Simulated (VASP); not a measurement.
# H: single point with PBE

The system is H.

```
CELL_PARAMETERS angstrom
9.00000 0.00000 0.00000
0.00000 9.40000 0.00000
0.00000 0.00000 9.80000
ATOMIC_POSITIONS crystal
H 0.50000 0.50000 0.50000
```

```json
{
 "Program": "VASP 6.6.1",
 "Task": "single point",
 "Functional": "PBE",
 "Potentials or basis": "VASP PAW PBE potentials, release 64 (H)",
 "Cutoff": "400 eV",
 "k mesh": "1 × 1 × 1",
 "Occupations": "gaussian, width 0.01 eV",
 "Spin": "collinear spin",
 "Starting moments": "[1.1] μB",
 "Dipole correction": "no",
 "Further INCAR settings": "ALGO = Normal; EDIFF = 1e-06; NBANDS = 10"
}
```

```
Band gap on the k mesh                                : 7.27 eV
Net moment                                            : 1.00 μB per cell
Site moments                                          : H +0.38 μB
Valence electrons inside the program's atomic spheres : H 0.38
```

Levels at points of the mesh, in eV from the valence-band top:
Spin up:
| k point | band 1 | band 2 | band 3 | band 4 | band 5 |
| --- | --- | --- | --- | --- | --- |
| (0.00, 0.00, 0.00) | 0.00 | 7.27 | 8.31 | 8.39 | 8.50 |
Spin down:
| k point | band 1 | band 2 | band 3 | band 4 | band 5 |
| --- | --- | --- | --- | --- | --- |
| (0.00, 0.00, 0.00) | 7.65 | 9.19 | 9.20 | 9.33 | 9.36 |

It took 85 s on 1 thread of Intel Xeon 8481C, on a shared host, peak memory 0.68 GiB.
